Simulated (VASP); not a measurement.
Wanted: the native input for a VASP 6.6.1 run.

```yaml
Task: single point
Functional: PBE
Potentials_or_basis: VASP PAW PBE potentials, release 64 (K_sv, I)
Cutoff: 500 eV
k_mesh: 8 × 8 × 8
Occupations: gaussian, width 0.05 eV
Spin: no spin polarisation
Dipole_correction: no
Further_INCAR_settings: ALGO = Normal; EDIFF = 1e-06; NBANDS = 15
```

The structure of KI lies in POSCAR:

```
KI
1.0
    0.0000000000      3.5409682945      3.5409682945
    3.5409682945      0.0000000000      3.5409682945
    3.5409682945      3.5409682945      0.0000000000
K I
1 1
Direct
    0.0000000000      0.0000000000      0.0000000000
    0.5000000000      0.5000000000      0.5000000000
```

These files were run (other wordings do the same):

INCAR

```
ALGO = Normal
EDIFF = 1E-6
ENCUT = 500
GGA = PE
GGA_COMPAT = False
ISIF = 2
ISMEAR = 0
LASPH = True
LCHARG = False
LREAL = False
LWAVE = False
NBANDS = 15
NELM = 120
PREC = Accurate
SIGMA = 0.05
```

KPOINTS

```
k-points
0
Gamma
  8 8 8
```

Potentials or basis: VASP PAW PBE potentials, release 64 (K_sv, I).

Command:

```console
$ cat potpaw_PBE.64/K_sv/POTCAR potpaw_PBE.64/I/POTCAR > POTCAR
$ mpirun -np 1 vasp_std > vasp.out
```

Results of the run:

The pressure is 0.5 GPa and the band gap on the k mesh is 3.95 eV.

Caveat: spin-orbit coupling is left out, which moves the levels of the heavy elements.

Wall time 36 s on 1 thread of Intel Xeon 8481C, with other jobs on the host, peak memory 0.25 GiB.
